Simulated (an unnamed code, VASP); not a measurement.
## Na3H: VASP beside the unnamed code

```xyz
4
Lattice="6.2373 0.0000 0.0000 -3.1187 5.4017 0.0000 0.0000 0.0000 3.4682" Properties=species:S:1:pos:R:3 pbc="T T T"
Na    3.1187    0.0000    0.0000
Na   -1.5593    2.7008    0.0000
Na    1.5593    2.7008    0.0000
H     0.0000    0.0000    0.0000
```

Alike in both runs: functional PBE; k mesh 12 × 12 × 14; occupations gaussian, width 0.1 eV; no spin polarisation.

The unnamed code relaxed the structure, and its values are those at the end. VASP's run is a single point on that final structure, the one shown.

```csv
,VASP,unnamed code
version,VASP 6.6.1,unnamed code
potentials or method,"VASP PAW PBE potentials, release 64 (Na_pv, H)","scalar-relativistic, plane waves, PAW"
plane-wave cutoff (eV),520,420
valence electrons in the cell,22,28
```

```csv
,VASP,unnamed code,unnamed code less VASP
gap on the k mesh at the Fermi level (eV),none,none,-
pressure (GPa),0.0,0.0,+0.02
```

A gap of «none» marks a metal or a gap that the smearing closes. VASP's potentials hold 22 valence electrons a cell and the unnamed code's 28, so a difference there can come from the potentials and not from the codes.

Run times:

- unnamed code: 37 s of wall time on 1 thread of an AMD EPYC 9R14 (Zen 4), started by `dft run input.yaml --threads 1 --pin off --max-ram 2560MiB --backend cpu --events-out ev --progress --plain --runs-dir out`.

Each run was timed once on a host shared with other jobs, which can slow it. The unnamed code's time covers its whole relaxation, of 5 steps. The unnamed code was a development build. These times show the scale of the cost.
